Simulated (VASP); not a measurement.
# CuAu (P4/mmm) in VASP: further runs

Runs on CuAu. Level: PBEsol. Tasks: relaxation of shape and atoms at fixed volume.

Program: VASP 6.6.1. These are calculated values, not measurements. Logs are shortened: lines on timing, memory, paths and dates and some standing lists are left out, and cuts for length are marked.

**1. The cell of the first run**

It takes space group P4/mmm (No. 123, tetragonal). The conventional cell has a = 2.760 Å, b = 2.760 Å, c = 3.396 Å, α = 90.00°, β = 90.00°, γ = 90.00°. Within 3.4 Å of Cu (site symmetry 4/mmm) lie 8 Au at 2.59 Å and 6 Cu at 2.76 to 3.40 Å. Within 3.4 Å of Au (site symmetry 4/mmm) lie 8 Cu at 2.59 Å and 6 Au at 2.76 to 3.40 Å.

**2. Relaxation of shape and atoms at fixed volume, PBEsol (12.93 Å³/atom)**

Input file INCAR:

```
SYSTEM = CuAu
PREC     = Accurate       ! precision mode
ENCUT    = 600            ! plane-wave cutoff, eV
EDIFF    = 1E-6           ! SCF threshold, eV
ISMEAR   = 0              ! smearing method
SIGMA    = 0.1            ! smearing width, eV
LREAL    = .FALSE.        ! projectors in reciprocal space
LASPH    = .TRUE.         ! aspherical terms in the spheres
NELM     = 100            ! most SCF steps
ALGO     = Fast           ! electronic algorithm
ISIF     = 4              ! what is computed and relaxed
LWAVE    = .FALSE.        ! write WAVECAR
LCHARG   = .FALSE.        ! write CHGCAR
GGA      = PS             ! functional
IBRION   = 2              ! ionic algorithm
NSW      = 50             ! ionic steps
EDIFFG   = -0.01          ! ionic threshold
```

Input file KPOINTS:

```
Automatic mesh
0
G
  14 14 12
  0 0 0
```

Input file POSCAR:

```
CuAu
1.0
    2.7596302595      0.0000000000      0.0000000000
    0.0000000000      2.7596302595      0.0000000000
    0.0000000000      0.0000000000      3.3964213471
Cu Au
1 1
Direct
    0.5000000000      0.5000000000      0.5000000000
    0.0000000000      0.0000000000      0.0000000000
```

Potentials or basis: VASP PAW PBE potentials, release 64 (Cu, Au).

Launch:

```sh
> cat potpaw_PBE.64/Cu/POTCAR potpaw_PBE.64/Au/POTCAR > POTCAR
> mpirun -np 1 vasp_std > vasp.out
```

OUTCAR:

```text
SYSTEM = CuAu
   PREC = Accurate
   ENCUT = 600
   EDIFF = 1E-6
   ISMEAR = 0
   LREAL = .FALSE.
   LASPH = .TRUE.
   NELM = 100
   ISIF = 4
   GGA = PS
   IBRION = 2
   NSW = 50
   EDIFFG = -0.01

 ion  position               nearest neighbor table
   1  0.500  0.500  0.500-   2 2.59   2 2.59   2 2.59   2 2.59   2 2.59   2 2.59   2 2.59   2 2.59

   2  0.000  0.000  0.000-   1 2.59   1 2.59   1 2.59   1 2.59   1 2.59   1 2.59   1 2.59   1 2.59

  LATTYP: Found a simple tetragonal cell.
 ALAT       =     2.7596302595
 C/A-ratio  =     1.2307523210

  Lattice vectors:

 A1 = (   2.7596302595,   0.0000000000,   0.0000000000)
 A2 = (   0.0000000000,   2.7596302595,   0.0000000000)
 A3 = (   0.0000000000,   0.0000000000,   3.3964213471)

Analysis of symmetry for initial positions (statically):
=====================================================================
 Subroutine PRICEL returns:
 Original cell was already a primitive cell.

 Routine SETGRP: Setting up the symmetry group for a
 simple tetragonal supercell.

 Subroutine GETGRP returns: Found 16 space group operations
 (whereof 16 operations were pure point group operations)
 out of a pool of 16 trial point group operations.

The static configuration has the point symmetry D_4h.

Analysis of symmetry for dynamics (positions and initial velocities):
=====================================================================
 Subroutine PRICEL returns:
 Original cell was already a primitive cell.

 Routine SETGRP: Setting up the symmetry group for a
 simple tetragonal supercell.

 Subroutine GETGRP returns: Found 16 space group operations
 (whereof 16 operations were pure point group operations)
 out of a pool of 16 trial point group operations.

The dynamic configuration has the point symmetry D_4h.

 Subroutine INISYM returns: Found 16 space group operations
 (whereof 16 operations are pure point group operations),
 and found     1 'primitive' translations

----------------------------------------------------------------------------------------

                                     Primitive cell

  volume of cell :      25.8656

  direct lattice vectors                    reciprocal lattice vectors
     2.759630260  0.000000000  0.000000000     0.362367385  0.000000000  0.000000000
     0.000000000  2.759630260  0.000000000     0.000000000  0.362367385  0.000000000
     0.000000000  0.000000000  3.396421347     0.000000000  0.000000000  0.294427545

  length of vectors
[... 89 lines left out ...]
   ISYM   =      2    0-nonsym 1-usesym 2-fastsym
   POTIM  = 0.5000    time-step for ionic-motion
   TEBEG  =    0.0;   TEEND  =   0.0 temperature during run
   PSTRESS=    0.0 pullay stress
   NELECT =      22.0000    total number of electrons
   NUPDOWN=      -1.0000    fix difference up-down
   EMIN   =  10.00;   EMAX   =-10.00  energy-range for DOS
   EFERMI =   0.00;   METHOD = LEGACY
   ISMEAR =     0;   SIGMA  =   0.10  broadening in eV -4-tet -1-fermi 0-gaus
   EFERMI_NEDOS =   21; number of points for ismear=-14 and -15
   IALGO  =     68    algorithm
   IMIX   =      4    mixing-type and parameters
     AMIX     =   0.40;   BMIX     =  1.00
     AMIX_MAG =   1.60;   BMIX_MAG =  1.00
  volume/ion in A,a.u.               =      12.93        87.28
  Fermi-wavevector in a.u.,A,eV,Ry     =   1.551105  2.931164 32.734631  2.405928
  Thomas-Fermi vector in A             =   2.655673
   LORBIT       =      0    0 simple, 1 ext, 2 COOP (PROOUT), +10 PAW based schemes
   GGA     = PS    functional components
   LHFCALC =     F    Hartree Fock is set to
   AEXX    =    0.0000 exact exchange contribution
   IVDW    =     0    specifies the selected vdW correction
   LEPSILON=     F    determine dielectric tensor
   LRPA    =     F    only Hartree local field effects (RPA)
 conjugate gradient relaxation of ions
 non-spin polarized calculation
 RMM-DIIS sequential band-by-band and
 Gauss-broadening in eV      SIGMA  =   0.10
  energy-cutoff  :      600.00
  volume of cell :       25.87
 maximum number of plane-waves:       894
 NGX is ok and might be reduce to    24

 number of electron      22.0000003 magnetization

 Free energy of the ion-electron system (eV)
  ---------------------------------------------------
  ext. energy  EPLUGINS =         0.00000000
  ---------------------------------------------------
  free energy    TOTEN  =        -8.20848854 eV

  energy without entropy =       -8.20613119  energy(sigma->0) =       -8.20730987

 E-fermi :  10.4097     XC(G=0): -13.5426

 val. band max:       10.3729783611   @ k =   0.5000   0.2857   0.0000
 cond. band min:      10.4111164882   @ k =   0.5000   0.4286   0.0000
 fundamental gap:      0.0381381271
 Fermi energy:        10.4097146936

 k-point     1 :       0.0000    0.0000    0.0000
  band No.  band energies     occupation
      1      -0.5642      2.00000
      2       2.9304      2.00000
      3       3.0438      2.00000
      4       5.7665      2.00000
      5       5.7665      2.00000
      6       6.8641      2.00000
      7       7.3208      2.00000
      8       8.1113      2.00000
      9       8.5951      2.00000
     10       8.8505      2.00000
     11       8.8505      2.00000
     12      13.3405      0.00000
     13      20.0336      0.00000
     14      20.0336      0.00000
[... 401 lines left out ...]
      2       4.0069      2.00000
      3       4.4245      2.00000
      4       4.7824      2.00000
      5       5.1441      2.00000
      6       6.2381      2.00000
      7       7.6525      2.00000
      8       7.8118      2.00000
      9       7.8950      2.00000
     10       8.3903      2.00000
     11       8.7600      2.00000
     12      13.0067      0.00000
     13      18.8970      0.00000
     14      19.9112      0.00000
     15      21.4897      0.00000

 [... further k-points ...]
[... 5 lines left out ...]
  --------------------------------------------------------------------------------------
  -------------------------------------------------------------------------------------
  Total        3.3832874      3.3832874      3.3573889      0.0000000      0.0000000      0.0000000
  in kB      209.5685507    209.5685507    207.9643393      0.0000000      0.0000000      0.0000000
  external PRESSURE =     209.0338136 kB  Pullay stress =       0.0000000 kB

 VOLUME and BASIS-vectors are now :
 -----------------------------------------------------------------------------
  energy-cutoff  :      600.00
  volume of cell :       25.87
      direct lattice vectors                 reciprocal lattice vectors
     2.759630260  0.000000000  0.000000000     0.362367385  0.000000000  0.000000000
     0.000000000  2.759630260  0.000000000     0.000000000  0.362367385  0.000000000
     0.000000000  0.000000000  3.396421347     0.000000000  0.000000000  0.294427545

 POSITION                                       TOTAL-FORCE (eV/Angst)
 -----------------------------------------------------------------------------------
      1.37982      1.37982      1.69821         0.000000      0.000000      0.000000
      0.00000      0.00000      0.00000         0.000000      0.000000      0.000000
 -----------------------------------------------------------------------------------
    total drift:                                0.000000      0.000000     -0.000000

  FREE ENERGIE OF THE ION-ELECTRON SYSTEM (eV)
  ---------------------------------------------------
  free  energy   TOTEN  =        -8.2084885393 eV

  energy  without entropy=       -8.2061311928  energy(sigma->0) =       -8.20730987

 reached required accuracy - stopping structural energy minimisation
```

OSZICAR:

```text
N       E                     dE             d eps       ncg     rms          rms(c)
DAV:   1     0.138341291781E+03    0.13834E+03   -0.12365E+04  8012   0.241E+03
DAV:   2    -0.433647025199E+01   -0.14268E+03   -0.13633E+03  7742   0.363E+02
DAV:   3    -0.937943793052E+01   -0.50430E+01   -0.49721E+01  9487   0.778E+01
DAV:   4    -0.943251499497E+01   -0.53077E-01   -0.53058E-01  8668   0.673E+00
DAV:   5    -0.943403553081E+01   -0.15205E-02   -0.15205E-02 11347   0.124E+00    0.155E+01
RMM:   6    -0.867578017420E+01    0.75826E+00   -0.65160E+00  7595   0.501E+01    0.681E+00
RMM:   7    -0.832660717490E+01    0.34917E+00   -0.29596E+00  7839   0.297E+01    0.675E+00
RMM:   8    -0.821547160532E+01    0.11114E+00   -0.36906E-01  7832   0.100E+01    0.258E+00
RMM:   9    -0.822075695658E+01   -0.52854E-02   -0.10611E-01  7712   0.695E+00    0.101E+00
RMM:  10    -0.820782044322E+01    0.12937E-01   -0.84266E-02  7957   0.482E+00    0.293E-01
RMM:  11    -0.820874871612E+01   -0.92827E-03   -0.15206E-02  7980   0.136E+00    0.204E-01
RMM:  12    -0.820886390802E+01   -0.11519E-03   -0.22690E-03  8747   0.530E-01    0.161E-01
RMM:  13    -0.820846845318E+01    0.39545E-03   -0.12041E-03  7720   0.656E-01    0.515E-02
RMM:  14    -0.820848675943E+01   -0.18306E-04   -0.33433E-04  8450   0.178E-01    0.119E-02
RMM:  15    -0.820848716657E+01   -0.40714E-06   -0.30708E-05  7835   0.962E-02    0.825E-03
RMM:  16    -0.820848832183E+01   -0.11553E-05   -0.12797E-05  6782   0.321E-02    0.322E-03
RMM:  17    -0.820848853929E+01   -0.21746E-06   -0.18077E-06  5004   0.215E-02
   1 F= -.82084885E+01 E0= -.82073099E+01  d E =-.820849E+01
```

It took 4.3 min on 1 thread of AMD EPYC 7R43 (Zen 3), shared host; peak memory 0.22 GiB.

What came out:

```yaml
Free_energy: -8.2085 eV
Pressure_after_relaxing: 20.9 GPa
Band_gap_on_the_k_mesh: zero (bands 11 and 12 overlap by 7.86 eV)
```

Final structure:
```xyz
2
Lattice="2.7596 0.0000 0.0000 0.0000 2.7596 0.0000 0.0000 0.0000 3.3964" Properties=species:S:1:pos:R:3 pbc="T T T"
Cu    1.3798    1.3798    1.6982
Au    0.0000    0.0000    0.0000
```

Levels at points of the mesh, in eV from the Fermi level:
```
           k point  band 9  band 10  band 11  band 12  band 13  band 14
(0.00, 0.00, 0.00)   -1.81    -1.56    -1.56     2.93     9.62     9.62
(0.50, 0.00, 0.00)   -2.85    -2.60    -1.16    -0.28    10.66    10.92
(0.50, 0.50, 0.00)   -1.38    -1.38    -0.07    -0.07     5.34     7.47
(0.00, 0.00, 0.50)   -2.79    -2.79    -2.55    -2.36    14.33    15.08
(0.50, 0.00, 0.50)   -1.64    -1.55    -1.54    -1.52     3.19     5.36
(0.50, 0.50, 0.50)   -1.94    -1.81     5.51     5.81     5.81     6.68
```

Caveat: the PAW data sets were made with another functional, which shifts forces and pressure a little; spin-orbit coupling is left out, which moves the levels of the heavy elements.

[end of part 1 of 2]

The gap in the log of VASP goes by the Fermi energy; the results here count the filled bands.